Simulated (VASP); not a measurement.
# Na (P6_3/mmc) in VASP: notebook

Runs on Na. Level: RPBE. Tasks: single point.

Program: VASP 6.6.1. These are calculated values, not measurements. Logs are shortened: lines on timing, memory, paths and dates and some standing lists are left out, and cuts for length are marked.

### Step 1. The cell of the first run

It takes space group P6_3/mmc (No. 194, hexagonal). Conventional cell: a = 3.824 Å, b = 3.824 Å, c = 6.245 Å, α = 90.00°, β = 90.00°, γ = 120.00°. Within 5.0 Å of Na (site symmetry -6m2) lie 12 Na at 3.82 Å.

This isn't the form of Na at room conditions, which is bcc.

### Step 2. Single point, RPBE

Input file INCAR:

```
SYSTEM = Na
  PREC = Accurate
  ENCUT = 520
  EDIFF = 1E-7
  ISMEAR = -1
  SIGMA = 0.1
  LREAL = .False.
  LASPH = .True.
  NELM = 60
  ALGO = Normal
  ISIF = 2
  LWAVE = .False.
  LCHARG = .True.
  GGA = RP
  LELF = .True.
  LVHAR = .True.
  NBANDS = 14
```

Input file KPOINTS:

```
Automatic mesh
0
Gamma
  10 10 5
  0 0 0
```

Input file POSCAR:

```
Na
1.0
    3.8241009295      0.0000000000      0.0000000000
   -1.9120504647      3.3117685516      0.0000000000
    0.0000000000      0.0000000000      6.2450856744
Na
2
Direct
    0.3333333333      0.6666666667      0.2500000000
    0.6666666667      0.3333333333      0.7500000000
```

Potentials or basis: VASP PAW PBE potentials, release 64 (Na_pv).

The run is started by

```sh
cat potpaw_PBE.64/Na_pv/POTCAR > POTCAR
mpirun -np 1 vasp_std > vasp.out
```

OUTCAR:

```text
SYSTEM = Na
   PREC = Accurate
   ENCUT = 520
   EDIFF = 1E-7
   ISMEAR = -1
   LREAL = .False.
   LASPH = .True.
   NELM = 60
   ISIF = 2
   GGA = RP

 ion  position               nearest neighbor table
   1  0.333  0.667  0.250-
   2  0.667  0.333  0.750-

  LATTYP: Found a hexagonal cell.
 ALAT       =     3.8241009295
 C/A-ratio  =     1.6330859958

  Lattice vectors:

 A1 = (   3.8241009295,   0.0000000000,   0.0000000000)
 A2 = (  -1.9120504647,   3.3117685516,   0.0000000000)
 A3 = (   0.0000000000,   0.0000000000,   6.2450856744)

Analysis of symmetry for initial positions (statically):
=====================================================================
 Subroutine PRICEL returns:
 Original cell was already a primitive cell.

 Routine SETGRP: Setting up the symmetry group for a
 hexagonal supercell.

 Subroutine GETGRP returns: Found 24 space group operations
 (whereof 12 operations were pure point group operations)
 out of a pool of 24 trial point group operations.

The static configuration has the point symmetry D_3d.
 The point group associated with its full space group is D_6h.

Analysis of symmetry for dynamics (positions and initial velocities):
=====================================================================
 Subroutine PRICEL returns:
 Original cell was already a primitive cell.

 Routine SETGRP: Setting up the symmetry group for a
 hexagonal supercell.

 Subroutine GETGRP returns: Found 24 space group operations
 (whereof 12 operations were pure point group operations)
 out of a pool of 24 trial point group operations.

The dynamic configuration has the point symmetry D_3d.
 The point group associated with its full space group is D_6h.

 Subroutine INISYM returns: Found 24 space group operations
 (whereof 12 operations are pure point group operations),
 and found     1 'primitive' translations

----------------------------------------------------------------------------------------

                                     Primitive cell

  volume of cell :      79.0911

  direct lattice vectors                    reciprocal lattice vectors
     3.824100930  0.000000000  0.000000000     0.261499374  0.150976734  0.000000000
    -1.912050465  3.311768552  0.000000000     0.000000000  0.301953468  0.000000000
     0.000000000  0.000000000  6.245085674     0.000000000  0.000000000  0.160125906

  length of vectors
     3.824100930  3.824100929  6.245085674     0.301953468  0.301953468  0.160125906

  position of ions in fractional coordinates (direct lattice)
     0.333333333  0.666666667  0.250000000
     0.666666667  0.333333333  0.750000000

  ion indices of the primitive-cell ions
   primitive index   ion index
                 1           1
                 2           2

----------------------------------------------------------------------------------------

 KPOINTS: Automatic mesh

Automatic generation of k-mesh.
 Grid dimensions read from file:
 generate k-points for:   10   10    5

 Generating k-lattice:

  Cartesian coordinates                     Fractional coordinates (reciprocal lattice)
     0.026149937  0.015097673  0.000000000     0.100000000 -0.000000000  0.000000000
     0.000000000  0.030195347  0.000000000     0.000000000  0.100000000  0.000000000
     0.000000000  0.000000000  0.032025181     0.000000000  0.000000000  0.200000000

  Length of vectors
     0.030195347  0.030195347  0.032025181

  Shift w.r.t. Gamma in fractional coordinates (k-lattice)
     0.000000000  0.000000000  0.000000000

 Subroutine IBZKPT returns following result:
 ===========================================

 Found     42 irreducible k-points:

 Following reciprocal coordinates:
            Coordinates               Weight
  0.000000  0.000000  0.000000      1.000000
  0.100000  0.000000  0.000000      6.000000
  0.200000  0.000000  0.000000      6.000000
  0.300000  0.000000  0.000000      6.000000
  0.400000  0.000000  0.000000      6.000000
  0.500000 -0.000000  0.000000      3.000000
[... 16 lines left out ...]
  0.300000  0.100000  0.200000     24.000000
  0.400000  0.100000  0.200000     24.000000
 [... further k-points ...]
   k-points           NKPTS =     42   k-points in BZ     NKDIM =     42   number of bands    NBANDS=     14
   number of dos      NEDOS =    301   number of ions     NIONS =      2
   total plane-waves  NPLWV =  37632
   dimension x,y,z NGX =    28 NGY =   28 NGZ =   48
   dimension x,y,z NGXF=    56 NGYF=   56 NGZF=   96
   ions per type =               2
   NGX,Y,Z   is equivalent  to a cutoff of  12.17, 12.17, 12.78 a.u.
   NGXF,Y,Z  is equivalent  to a cutoff of  24.34, 24.34, 25.56 a.u.
 SYSTEM =  Na
   PREC   = accura    normal or accurate (medium, high low for compatibility)
   ISTART =      0    job   : 0-new  1-cont  2-samecut
   ICHARG =      2    charge: 1-file 2-atom 10-const
   ISPIN  =      1    spin polarized calculation?
   LNONCOLLINEAR =      F non collinear calculations
   LSORBIT =      F    spin-orbit coupling
   LASPH  =      T    aspherical Exc in radial PAW
   ENCUT  =  520.0 eV  38.22 Ry    6.18 a.u.   7.11  7.11 11.61*2*pi/ulx,y,z
   NELM   =     60;   NELMIN=  2; NELMDL= -5     # of ELM steps
   EDIFF  = 0.1E-06   stopping-criterion for ELM
   LREAL  =      F    real-space projection
   EDIFFG = 0.1E-05   stopping-criterion for IOM
   NSW    =      0    number of steps for IOM
   IBRION =     -1    ionic relax: 0-MD 1-quasi-New 2-CG
   NFREE  =      0    steps in history (QN), initial steepest desc. (CG)
   ISIF   =      2    stress and relaxation
   ISYM   =      2    0-nonsym 1-usesym 2-fastsym
   POTIM  = 0.5000    time-step for ionic-motion
   TEBEG  =    0.0;   TEEND  =   0.0 temperature during run
   PSTRESS=    0.0 pullay stress
   NELECT =      14.0000    total number of electrons
   NUPDOWN=      -1.0000    fix difference up-down
   EMIN   =  10.00;   EMAX   =-10.00  energy-range for DOS
   EFERMI =   0.00;   METHOD = LEGACY
   ISMEAR =    -1;   SIGMA  =   0.10  broadening in eV -4-tet -1-fermi 0-gaus
   EFERMI_NEDOS =   21; number of points for ismear=-14 and -15
   IALGO  =     38    algorithm
   IMIX   =      4    mixing-type and parameters
     AMIX     =   0.40;   BMIX     =  1.00
     AMIX_MAG =   1.60;   BMIX_MAG =  1.00
  volume/ion in A,a.u.               =      39.55       266.87
  Fermi-wavevector in a.u.,A,eV,Ry     =   0.919196  1.737029 11.495860  0.844922
  Thomas-Fermi vector in A             =   2.044363
   LORBIT       =      0    0 simple, 1 ext, 2 COOP (PROOUT), +10 PAW based schemes
   GGA     = RP    functional components
   LHFCALC =     F    Hartree Fock is set to
   AEXX    =    0.0000 exact exchange contribution
   IVDW    =     0    specifies the selected vdW correction
   LEPSILON=     F    determine dielectric tensor
   LRPA    =     F    only Hartree local field effects (RPA)
 non-spin polarized calculation
  energy-cutoff  :      520.00
  volume of cell :       79.09
 maximum number of plane-waves:      2156
   NGX = 15   NGY = 15   NGZ = 23

 number of electron      14.0000017 magnetization

 Free energy of the ion-electron system (eV)
  ---------------------------------------------------
  ext. energy  EPLUGINS =         0.00000000
  ---------------------------------------------------
  free energy    TOTEN  =        -2.40781293 eV

  energy without entropy =       -2.37390000  energy(sigma->0) =       -2.39085646

 E-fermi :   0.2391     XC(G=0):  -6.2257

 val. band max:        0.1611851143   @ k =   0.2000   0.2000   0.4000
 cond. band min:       0.2939479442   @ k =   0.3000   0.1000   0.4000
 fundamental gap:      0.1327628299
 Fermi energy:         0.2390654305

 k-point     1 :       0.0000    0.0000    0.0000
  band No.  band energies     occupation
      1     -24.7112      2.00000
      2     -24.6880      2.00000
      3     -24.6880      2.00000
      4     -24.6841      2.00000
      5     -24.6841      2.00000
      6     -24.6839      2.00000
      7      -2.8818      2.00000
      8       0.7856      0.00843
      9       1.1849      0.00016
     10       9.8854      0.00000
     11       9.8854      0.00000
     12      10.2197      0.00000
     13      10.2197      0.00000
     14      10.3521      0.00000

 k-point     2 :       0.1000    0.0000    0.0000
  band No.  band energies     occupation
      1     -24.7103      2.00000
      2     -24.6900      2.00000
      3     -24.6886      2.00000
      4     -24.6862      2.00000
      5     -24.6845      2.00000
      6     -24.6842      2.00000
      7      -2.7405      2.00000
      8       0.9124      0.00238
      9       1.3225      0.00004
     10       7.8866      0.00000
     11       8.9918      0.00000
     12       9.3609      0.00000
     13      11.1656      0.00000
     14      11.1726      0.00000

 k-point     3 :       0.2000    0.0000    0.0000
  band No.  band energies     occupation
      1     -24.7079      2.00000
      2     -24.6951      2.00000
      3     -24.6914      2.00000
      4     -24.6902      2.00000
      5     -24.6854      2.00000
      6     -24.6853      2.00000
      7      -2.3188      2.00000
      8       1.2937      0.00005
      9       1.7266      0.00000
     10       5.7576      0.00000
     11       8.1745      0.00000
     12       8.2319      0.00000
     13       9.0160      0.00000
     14      10.2257      0.00000
[... 324 lines left out ...]
 k-point    23 :       0.3000    0.1000    0.2000
  band No.  band energies     occupation
      1     -24.7063      2.00000
      2     -24.7025      2.00000
      3     -24.6981      2.00000
      4     -24.6933      2.00000
      5     -24.6893      2.00000
      6     -24.6879      2.00000
      7      -0.9190      1.99998
      8       1.3219      0.00004
      9       3.0683      0.00000
     10       4.3746      0.00000
     11       5.1345      0.00000
     12       6.0735      0.00000
     13       7.8669      0.00000
     14       8.4134      0.00000

 k-point    24 :       0.4000    0.1000    0.2000
  band No.  band energies     occupation
      1     -24.7089      2.00000
      2     -24.7054      2.00000
      3     -24.6972      2.00000
      4     -24.6941      2.00000
      5     -24.6907      2.00000
      6     -24.6890      2.00000
      7       0.1601      1.37545
      8       1.4576      0.00001
      9       2.4550      0.00000
     10       3.7040      0.00000
     11       5.0848      0.00000
     12       5.8233      0.00000
     13       6.9869      0.00000
     14       7.7614      0.00000

 [... further k-points ...]

------------------------ aborting loop because EDIFF is reached ----------------------------------------

  FORCE on cell =-STRESS in cart. coord.  units (eV):
  Direction    XX          YY          ZZ          XY          YZ          ZX
  --------------------------------------------------------------------------------------
  -------------------------------------------------------------------------------------
  Total        0.0026784      0.0026784      0.0026932      0.0000000      0.0000000      0.0000000
  in kB        0.0542566      0.0542566      0.0545575      0.0000000      0.0000000      0.0000000
  external PRESSURE =       0.0543569 kB  Pullay stress =       0.0000000 kB

 VOLUME and BASIS-vectors are now :
 -----------------------------------------------------------------------------
  energy-cutoff  :      520.00
  volume of cell :       79.09
      direct lattice vectors                 reciprocal lattice vectors
     3.824100930  0.000000000  0.000000000     0.261499374  0.150976734  0.000000000
    -1.912050465  3.311768552  0.000000000     0.000000000  0.301953468  0.000000000
     0.000000000  0.000000000  6.245085674     0.000000000  0.000000000  0.160125906

 POSITION                                       TOTAL-FORCE (eV/Angst)
 -----------------------------------------------------------------------------------
     -0.00000      2.20785      1.56127        -0.000000     -0.000000      0.000000
      1.91205      1.10392      4.68381         0.000000      0.000000      0.000000
 -----------------------------------------------------------------------------------
    total drift:                                0.000000     -0.000000      0.000000

  FREE ENERGIE OF THE ION-ELECTRON SYSTEM (eV)
  ---------------------------------------------------
  free  energy   TOTEN  =        -2.4078129265 eV

  energy  without entropy=       -2.3739000023  energy(sigma->0) =       -2.39085646
```

Run time: 27 s. Hardware: 1 thread of Oxide Virtual Turin-like, shared host; peak memory 0.15 GiB.

What came out:

```yaml
Free_energy: -2.4078 eV
Pressure: 0.0 GPa
Band_gap_on_the_k_mesh: zero (bands 7 and 8 overlap by 2.90 eV)
```

Caveat: the PAW data sets were made with another functional, which shifts forces and pressure a little.

### Step 3. Single point, RPBE (34.80 Å³/atom)

This run uses another cell than the first one, of 34.80 Å³/atom.

Input file INCAR:

```
SYSTEM = Na
ALGO = Normal
EDIFF = 1E-7
ENCUT = 520
GGA = RP
ISIF = 2
ISMEAR = -1
LASPH = .True.
LCHARG = .False.
LREAL = .False.
LWAVE = .False.
NBANDS = 14
NELM = 100
PREC = Accurate
SIGMA = 0.1
```

Input file KPOINTS:

```
k-points
0
Gamma
  11 11 6
  0 0 0
```

Input file POSCAR:

```
Na
1.0
    3.6645746258      0.0000000000      0.0000000000
   -1.8322873129      3.1736147200      0.0000000000
    0.0000000000      0.0000000000      5.9845655019
Na
2
Direct
    0.3333333333      0.6666666667      0.2500000000
    0.6666666667      0.3333333333      0.7500000000
```

Potentials or basis: VASP PAW PBE potentials, release 64 (Na_pv).

The run is started by

```sh
cat potpaw_PBE.64/Na_pv/POTCAR > POTCAR
mpirun -np 1 vasp_std > vasp.out
```

OUTCAR:

```text
SYSTEM = Na
   EDIFF = 1E-7
   ENCUT = 520
   GGA = RP
   ISIF = 2
   ISMEAR = -1
   LASPH = .True.
   LREAL = .False.
   NELM = 100
   PREC = Accurate

 ion  position               nearest neighbor table
   1  0.333  0.667  0.250-
   2  0.667  0.333  0.750-

  LATTYP: Found a hexagonal cell.
 ALAT       =     3.6645746258
 C/A-ratio  =     1.6330859958

  Lattice vectors:

 A1 = (   3.6645746258,   0.0000000000,   0.0000000000)
 A2 = (  -1.8322873129,   3.1736147200,   0.0000000000)
 A3 = (   0.0000000000,   0.0000000000,   5.9845655019)

Analysis of symmetry for initial positions (statically):
=====================================================================
 Subroutine PRICEL returns:
 Original cell was already a primitive cell.

 Routine SETGRP: Setting up the symmetry group for a
 hexagonal supercell.

 Subroutine GETGRP returns: Found 24 space group operations
 (whereof 12 operations were pure point group operations)
 out of a pool of 24 trial point group operations.

The static configuration has the point symmetry D_3d.
 The point group associated with its full space group is D_6h.
[... 174 lines left out ...]
      4     -24.2125      2.00000
      5     -24.2125      2.00000
      6     -24.2119      2.00000
      7      -2.7730      2.00000
      8       1.1724      0.01105
      9       1.6944      0.00006
     10      10.9796      0.00000
     11      10.9796      0.00000
     12      11.4554      0.00000
     13      11.4746      0.00000
     14      11.4746      0.00000
[... 377 lines left out ...]
      1     -24.2469      2.00000
      2     -24.2317      2.00000
      3     -24.2299      2.00000
      4     -24.2226      2.00000
      5     -24.2167      2.00000
      6     -24.2157      2.00000
      7      -1.7671      2.00000
      8       0.9868      0.06867
      9       3.6852      0.00000
     10       6.1718      0.00000
     11       7.4414      0.00000
     12       8.8047      0.00000
     13       9.9220      0.00000
     14      10.9229      0.00000

 [... further k-points ...]

------------------------ aborting loop because EDIFF is reached ----------------------------------------

  FORCE on cell =-STRESS in cart. coord.  units (eV):
  Direction    XX          YY          ZZ          XY          YZ          ZX
  --------------------------------------------------------------------------------------
  -------------------------------------------------------------------------------------
  Total        0.4738373      0.4738373      0.5525921      0.0000000      0.0000000      0.0000000
  in kB       10.9076059     10.9076059     12.7205208      0.0000000      0.0000000      0.0000000
  external PRESSURE =      11.5119108 kB  Pullay stress =       0.0000000 kB

 VOLUME and BASIS-vectors are now :
 -----------------------------------------------------------------------------
  energy-cutoff  :      520.00
  volume of cell :       69.60
      direct lattice vectors                 reciprocal lattice vectors
     3.664574626  0.000000000  0.000000000     0.272882968  0.157549055  0.000000000
    -1.832287313  3.173614720  0.000000000     0.000000000  0.315098110  0.000000000
     0.000000000  0.000000000  5.984565502     0.000000000  0.000000000  0.167096508

 POSITION                                       TOTAL-FORCE (eV/Angst)
 -----------------------------------------------------------------------------------
     -0.00000      2.11574      1.49614        -0.000000     -0.000000      0.000000
      1.83229      1.05787      4.48842         0.000000      0.000000      0.000000
 -----------------------------------------------------------------------------------
    total drift:                                0.000000     -0.000000      0.000000

  FREE ENERGIE OF THE ION-ELECTRON SYSTEM (eV)
  ---------------------------------------------------
  free  energy   TOTEN  =        -2.3729063412 eV

  energy  without entropy=       -2.3384567129  energy(sigma->0) =       -2.35568153
```

stdout:

```text
POSCAR found type information on POSCAR Na
 POSCAR found :  1 types and       2 ions
 scaLAPACK will be used
 -----------------------------------------------------------------------------
|                                                                             |
|                                                                             |
|     You enforced a specific xc type in the INCAR file but a different       |
|     I HOPE YOU KNOW WHAT YOU ARE DOING!                                     |
|                                                                             |
 -----------------------------------------------------------------------------

 LDA part: xc-table for (Slater+PW92), standard interpolation
 POSCAR, INCAR and KPOINTS ok, starting setup
 FFT: planning ... GRIDC
 FFT: planning ... GRID_SOFT
 FFT: planning ... GRID
 WAVECAR not read
 entering main loop
```

Wall time 45 s (1 thread of Oxide Virtual Turin-like, shared host); peak memory 0.16 GiB.

What came out:

- Free energy: -2.3729 eV
- Pressure: 1.2 GPa
- Band gap on the k mesh: zero (bands 7 and 8 overlap by 4.16 eV)

Levels at points of the mesh, in eV from the Fermi level:
```
           k point  band 5  band 6  band 7  band 8  band 9  band 10
(0.00, 0.00, 0.00)  -24.87  -24.86   -3.43    0.52    1.04    10.33
(0.00, 0.00, 0.50)  -24.87  -24.87   -2.35   -2.35    5.73     5.73
```

Caveat: the PAW data sets were made with another functional, which shifts forces and pressure a little.

(Part 1 of 2 ends here.)

The gap in the log of VASP goes by the Fermi energy; the results here count the filled bands.